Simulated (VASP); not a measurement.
Input of a VASP 6.6.1 run:

INCAR

```
  PREC = Accurate
  ENCUT = 500
  EDIFF = 1E-6
  ISMEAR = 0
  SIGMA = 0.02
  LREAL = F
  LASPH = T
  NELM = 120
  ALGO = Normal
  ISIF = 2
  LWAVE = F
  LCHARG = T
  GGA = PE
  IVDW = 12
  LELF = T
  LVHAR = T
  NBANDS = 11
  GGA_COMPAT = F
```

The input KPOINTS:

```
Automatic mesh
0
Gamma
  6 6 6
```

The input POSCAR:

```
AlP
1.0
   -0.0272550000      2.7118725000      2.7118725000
    2.7118725000     -0.0272550000      2.7118725000
    2.7118725000      2.7118725000     -0.0272550000
Al P
1 1
Direct
    0.0000000000      0.0000000000      0.0000000000
    0.2500000000      0.2500000000      0.2500000000
```

Potentials or basis: VASP PAW PBE potentials, release 64 (Al, P).

Launch:

```bash
$ cat potpaw_PBE.64/Al/POTCAR potpaw_PBE.64/P/POTCAR > POTCAR
$ mpirun -np 1 vasp_std > vasp.out
```

(1) Estimate the pressure.

(2) What does it give for the largest force?

(3) What does it give for the dispersion energy per atom?

## Answers

(1) 0.0 GPa.

(2) 0.162 eV/Å.

(3) -0.310 eV.

Cost: the PBE+D3(BJ) single point behind this (2 atoms in its input) took 8.9 s of wall time on one MPI rank of Intel Xeon Platinum 8488C (Sapphire Rapids). The host was shared with other jobs, which can slow a run.
